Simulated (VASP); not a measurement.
# CdSe (P6_3mc) in VASP: relaxation of cell and atoms with PBE

Aim: the relaxation of cell and atoms of CdSe with PBE.

Program: VASP 6.6.1. These are calculated values, not measurements. Logs are shortened: lines on timing, memory, paths and dates and some standing lists are left out, and cuts for length are marked.

## (1) The cell of the first run

It takes space group P6_3mc (No. 186, hexagonal). The conventional cell has a = 4.473 Å, b = 4.473 Å, c = 7.331 Å, α = 90.00°, β = 90.00°, γ = 120.00°. Within 3.6 Å of Cd (site symmetry 3m) lie 4 Se at 2.74 to 2.75 Å. Within 3.6 Å of Se (site symmetry 3m) lie 4 Cd at 2.74 to 2.75 Å.

## (2) Relaxation of cell and atoms, PBE

INCAR reads:

```
PREC = Accurate ; ENCUT = 500
EDIFF = 1E-7 ; ISMEAR = 0
SIGMA = 0.02 ; LREAL = False
LASPH = True ; NELM = 120
ALGO = Normal ; ISIF = 3
LWAVE = False ; LCHARG = False
GGA = PE ; IBRION = 2
NSW = 80 ; EDIFFG = -0.01
GGA_COMPAT = False ; NELMIN = 4
```

KPOINTS reads:

```
regular mesh
0
Gamma
  12 12 6
```

POSCAR reads:

```
CdSe
1.0
    4.4727612719      0.0000000000      0.0000000000
   -2.2363806359      3.8735248865      0.0000000000
    0.0000000000      0.0000000000      7.3311686564
Cd Se
2 2
Direct
    0.3333333333      0.6666666667      0.0002204791
    0.6666666667      0.3333333333      0.5002204791
    0.3333333333      0.6666666667      0.3747795209
    0.6666666667      0.3333333333      0.8747795209
```

Potentials or basis: VASP PAW PBE potentials, release 64 (Cd, Se).

Run with:

```bash
$ cat potpaw_PBE.64/Cd/POTCAR potpaw_PBE.64/Se/POTCAR > POTCAR
$ mpirun -np 1 vasp_std > vasp.out
```

OUTCAR:

```text
PREC = Accurate
   ENCUT = 500
   EDIFF = 1E-7
   ISMEAR = 0
   LREAL = False
   LASPH = True
   NELM = 120
   ISIF = 3
   GGA = PE
   IBRION = 2
   NSW = 80
   EDIFFG = -0.01
   NELMIN = 4

 ion  position               nearest neighbor table
   1  0.333  0.667  0.000-   4 2.74   4 2.74   4 2.74   3 2.75
   2  0.667  0.333  0.500-   3 2.74   3 2.74   3 2.74   4 2.75
   3  0.333  0.667  0.375-   2 2.74   2 2.74   2 2.74   1 2.75
   4  0.667  0.333  0.875-   1 2.74   1 2.74   1 2.74   2 2.75

  LATTYP: Found a hexagonal cell.
 ALAT       =     4.4727612719
 C/A-ratio  =     1.6390699639

  Lattice vectors:

 A1 = (   4.4727612719,   0.0000000000,   0.0000000000)
 A2 = (  -2.2363806359,   3.8735248865,   0.0000000000)
 A3 = (   0.0000000000,   0.0000000000,   7.3311686564)

Analysis of symmetry for initial positions (statically):
=====================================================================
 Subroutine PRICEL returns:
 Original cell was already a primitive cell.

 Routine SETGRP: Setting up the symmetry group for a
 hexagonal supercell.

 Subroutine GETGRP returns: Found 12 space group operations
 (whereof  6 operations were pure point group operations)
 out of a pool of 24 trial point group operations.

The static configuration has the point symmetry C_3v.
 The point group associated with its full space group is C_6v.

Analysis of symmetry for dynamics (positions and initial velocities):
=====================================================================
 Subroutine PRICEL returns:
 Original cell was already a primitive cell.

 Routine SETGRP: Setting up the symmetry group for a
 hexagonal supercell.

 Subroutine GETGRP returns: Found 12 space group operations
 (whereof  6 operations were pure point group operations)
 out of a pool of 24 trial point group operations.

The dynamic configuration has the point symmetry C_3v.
 The point group associated with its full space group is C_6v.

 Subroutine INISYM returns: Found 12 space group operations
 (whereof  6 operations are pure point group operations),
 and found     1 'primitive' translations

----------------------------------------------------------------------------------------

                                     Primitive cell

  volume of cell :     127.0151

  direct lattice vectors                    reciprocal lattice vectors
     4.472761272  0.000000000  0.000000000     0.223575536  0.129081396  0.000000000
    -2.236380636  3.873524886  0.000000000     0.000000000  0.258162792  0.000000000
     0.000000000  0.000000000  7.331168656     0.000000000  0.000000000  0.136403901

  length of vectors
     4.472761272  4.472761272  7.331168656     0.258162792  0.258162792  0.136403901

  position of ions in fractional coordinates (direct lattice)
     0.333333333  0.666666667  0.000220479
     0.666666667  0.333333333  0.500220479
     0.333333333  0.666666667  0.374779521
     0.666666667  0.333333333  0.874779521

  ion indices of the primitive-cell ions
   primitive index   ion index
                 1           1
                 2           2
                 3           3
                 4           4

----------------------------------------------------------------------------------------

 KPOINTS: regular mesh

Automatic generation of k-mesh.
 Grid dimensions read from file:
 generate k-points for:   12   12    6

 Generating k-lattice:

  Cartesian coordinates                     Fractional coordinates (reciprocal lattice)
     0.018631295  0.010756783  0.000000000     0.083333333  0.000000000  0.000000000
     0.000000000  0.021513566  0.000000000     0.000000000  0.083333333  0.000000000
     0.000000000  0.000000000  0.022733983     0.000000000  0.000000000  0.166666667

  Length of vectors
     0.021513566  0.021513566  0.022733983

  Shift w.r.t. Gamma in fractional coordinates (k-lattice)
     0.000000000  0.000000000  0.000000000

 Subroutine IBZKPT returns following result:
 ===========================================

 Found     76 irreducible k-points:

 Following reciprocal coordinates:
            Coordinates               Weight
  0.000000  0.000000  0.000000      1.000000
  0.083333 -0.000000  0.000000      6.000000
  0.166667  0.000000  0.000000      6.000000
  0.250000  0.000000  0.000000      6.000000
  0.333333  0.000000  0.000000      6.000000
  0.416667  0.000000  0.000000      6.000000
[... 16 lines left out ...]
  0.250000  0.000000  0.166667     12.000000
  0.333333  0.000000  0.166667     12.000000
 [... further k-points ...]
   k-points           NKPTS =     76   k-points in BZ     NKDIM =     76   number of bands    NBANDS=     22
   number of dos      NEDOS =    301   number of ions     NIONS =      4
   total plane-waves  NPLWV =  69984
   dimension x,y,z NGX =    36 NGY =   36 NGZ =   54
   dimension x,y,z NGXF=    72 NGYF=   72 NGZF=  108
   ions per type =               2   2
   NGX,Y,Z   is equivalent  to a cutoff of  13.38, 13.38, 12.25 a.u.
   NGXF,Y,Z  is equivalent  to a cutoff of  26.76, 26.76, 24.49 a.u.
 SYSTEM =  unknown system
   PREC   = accura    normal or accurate (medium, high low for compatibility)
   ISTART =      0    job   : 0-new  1-cont  2-samecut
   ICHARG =      2    charge: 1-file 2-atom 10-const
   ISPIN  =      1    spin polarized calculation?
   LNONCOLLINEAR =      F non collinear calculations
   LSORBIT =      F    spin-orbit coupling
   LASPH  =      T    aspherical Exc in radial PAW
   ENCUT  =  500.0 eV  36.75 Ry    6.06 a.u.   8.15  8.15 13.37*2*pi/ulx,y,z
   NELM   =    120;   NELMIN=  4; NELMDL= -5     # of ELM steps
   EDIFF  = 0.1E-06   stopping-criterion for ELM
   LREAL  =      F    real-space projection
   EDIFFG = -.1E-01   stopping-criterion for IOM
   NSW    =     80    number of steps for IOM
   IBRION =      2    ionic relax: 0-MD 1-quasi-New 2-CG
   NFREE  =      1    steps in history (QN), initial steepest desc. (CG)
   ISIF   =      3    stress and relaxation
   ISYM   =      2    0-nonsym 1-usesym 2-fastsym
   POTIM  = 0.5000    time-step for ionic-motion
   TEBEG  =    0.0;   TEEND  =   0.0 temperature during run
   PSTRESS=    0.0 pullay stress
   NELECT =      36.0000    total number of electrons
   NUPDOWN=      -1.0000    fix difference up-down
   EMIN   =  10.00;   EMAX   =-10.00  energy-range for DOS
   EFERMI =   0.00;   METHOD = LEGACY
   ISMEAR =     0;   SIGMA  =   0.02  broadening in eV -4-tet -1-fermi 0-gaus
   EFERMI_NEDOS =   21; number of points for ismear=-14 and -15
   IALGO  =     38    algorithm
   IMIX   =      4    mixing-type and parameters
     AMIX     =   0.40;   BMIX     =  1.00
     AMIX_MAG =   1.60;   BMIX_MAG =  1.00
  volume/ion in A,a.u.               =      31.75       214.29
  Fermi-wavevector in a.u.,A,eV,Ry     =   1.075368  2.032151 15.734009  1.156417
  Thomas-Fermi vector in A             =   2.211223
   LORBIT       =      0    0 simple, 1 ext, 2 COOP (PROOUT), +10 PAW based schemes
   GGA     = PE    functional components
   LHFCALC =     F    Hartree Fock is set to
   AEXX    =    0.0000 exact exchange contribution
   IVDW    =     0    specifies the selected vdW correction
   LEPSILON=     F    determine dielectric tensor
   LRPA    =     F    only Hartree local field effects (RPA)
 conjugate gradient relaxation of ions
 non-spin polarized calculation
 Gauss-broadening in eV      SIGMA  =   0.02
  energy-cutoff  :      500.00
  volume of cell :      127.02
 maximum number of plane-waves:      3246
 NGX is ok and might be reduce to    36
   NGX = 17   NGY = 17   NGZ = 27

--------------------------------------- Ionic step        1  -------------------------------------------

 number of electron      35.9999986 magnetization

 Free energy of the ion-electron system (eV)
  ---------------------------------------------------
  ext. energy  EPLUGINS =         0.00000000
  ---------------------------------------------------
  free energy    TOTEN  =       -10.94021204 eV

  energy without entropy =      -10.94021204  energy(sigma->0) =      -10.94021204

------------------------ aborting loop because EDIFF is reached ----------------------------------------

  FORCE on cell =-STRESS in cart. coord.  units (eV):
  Direction    XX          YY          ZZ          XY          YZ          ZX
  --------------------------------------------------------------------------------------
  -------------------------------------------------------------------------------------
  Total       -1.7975479     -1.7975479     -1.8887697     -0.0000000      0.0000000      0.0000000
  in kB      -22.6743980    -22.6743980    -23.8250762     -0.0000000      0.0000000      0.0000000
  external PRESSURE =     -23.0579574 kB  Pullay stress =       0.0000000 kB
[... 175 lines left out ...]
  energy  without entropy=      -10.9961582704  energy(sigma->0) =      -10.99615827

--------------------------------------- Ionic step        6  -------------------------------------------

 number of electron      36.0000012 magnetization

 Free energy of the ion-electron system (eV)
  ---------------------------------------------------
  ext. energy  EPLUGINS =         0.00000000
  ---------------------------------------------------
  free energy    TOTEN  =       -10.99622345 eV

  energy without entropy =      -10.99622345  energy(sigma->0) =      -10.99622345

 E-fermi :   0.6054     XC(G=0):  -8.5975

 val. band max:        0.4695755181   @ k =   0.0000   0.0000   0.0000
 cond. band min:       0.9940980978   @ k =   0.0000   0.0000   0.0000
 fundamental gap:      0.5245225797
 Fermi energy:         0.6053712771

 k-point     1 :       0.0000    0.0000    0.0000
  band No.  band energies     occupation
      1     -11.8004      2.00000
      2     -11.4767      2.00000
      3      -7.2725      2.00000
      4      -7.2651      2.00000
      5      -7.2651      2.00000
      6      -7.2081      2.00000
[... 574 lines left out ...]
      6      -7.1143      2.00000
[... 14 lines left out ...]
     21       5.6044      0.00000
     22       5.8690      0.00000

 [... further k-points ...]

------------------------ aborting loop because EDIFF is reached ----------------------------------------

  FORCE on cell =-STRESS in cart. coord.  units (eV):
  Direction    XX          YY          ZZ          XY          YZ          ZX
  --------------------------------------------------------------------------------------
  -------------------------------------------------------------------------------------
  Total       -0.0381025     -0.0381025     -0.0217517     -0.0000000     -0.0000000      0.0000000
  in kB       -0.5095552     -0.5095552     -0.2908921     -0.0000000     -0.0000000      0.0000000
  external PRESSURE =      -0.4366675 kB  Pullay stress =       0.0000000 kB
[... 19 lines left out ...]
  FREE ENERGIE OF THE ION-ELECTRON SYSTEM (eV)
  ---------------------------------------------------
  free  energy   TOTEN  =       -10.9962234508 eV

  energy  without entropy=      -10.9962234508  energy(sigma->0) =      -10.99622345

 reached required accuracy - stopping structural energy minimisation
```

It took 19 min on 1 thread of AMD EPYC 7R13, shared host; peak memory 0.39 GiB.

Results:

| Quantity | Value |
| --- | --- |
| Free energy | -10.9962 eV |
| Relaxed volume | 29.95 Å³/atom |
| Relaxed cell | a = 4.391 Å, b = 4.391 Å, c = 7.174 Å, α = 90.00°, β = 90.00°, γ = 120.00° |
| Space group after relaxing (to 0.1 Å) | P6_3mc (No. 186) |
| Energy gained by relaxing | 14.0 meV/atom |
| Ionic steps | 6 |
| Pressure after relaxing | 0.0 GPa |
| Largest force after relaxing | 0.009 eV/Å |
| Band gap on the k mesh | 0.52 eV |

Forces on the atoms (eV/Å):
```
Cd   0.000  0.000 -0.009
Cd   0.000  0.000 -0.009
Se   0.000  0.000  0.009
Se   0.000  0.000  0.009
```

Step by step:
```csv
step,energy change (eV),largest force (eV/Å),pressure (GPa),volume (Å³)
1,0.0000,0.0161,-2.31,127.02
2,-0.0550,0.0098,0.33,118.80
3,-0.0559,0.0103,0.01,119.67
4,-0.0559,0.0104,-0.05,119.81
5,-0.0559,0.0099,-0.05,119.81
6,-0.0560,0.0087,-0.04,119.80
```

Final structure:
```yaml
crystal:
  lattice:
    - [4.39135, 0.00000, 0.00000]
    - [-2.19568, 3.80302, 0.00000]
    - [0.00000, 0.00000, 7.17373]
  atoms:
    - { symbol: Cd, position: [0.33333, 0.66667, 0.99986] }
    - { symbol: Cd, position: [0.66667, 0.33333, 0.49986] }
    - { symbol: Se, position: [0.33333, 0.66667, 0.37514] }
    - { symbol: Se, position: [0.66667, 0.33333, 0.87514] }
```

Levels at points of the mesh, in eV from the valence-band top:
```
           k point  band 15  band 16  band 17  band 18  band 19  band 20  band 21  band 22
(0.00, 0.00, 0.00)    -0.68    -0.05     0.00     0.00     0.52     2.14     5.85     5.85
(0.50, 0.00, 0.00)    -2.40    -1.65    -1.19    -0.67     3.08     3.33     4.78     5.91
(0.00, 0.00, 0.50)    -0.35    -0.35    -0.35    -0.35     2.25     2.25     5.75     5.75
(0.50, 0.00, 0.50)    -1.23    -1.23    -1.20    -1.20     2.89     2.89     4.83     4.83
```

Caveat: semilocal functionals underestimate gaps, and a narrow one can read as zero.
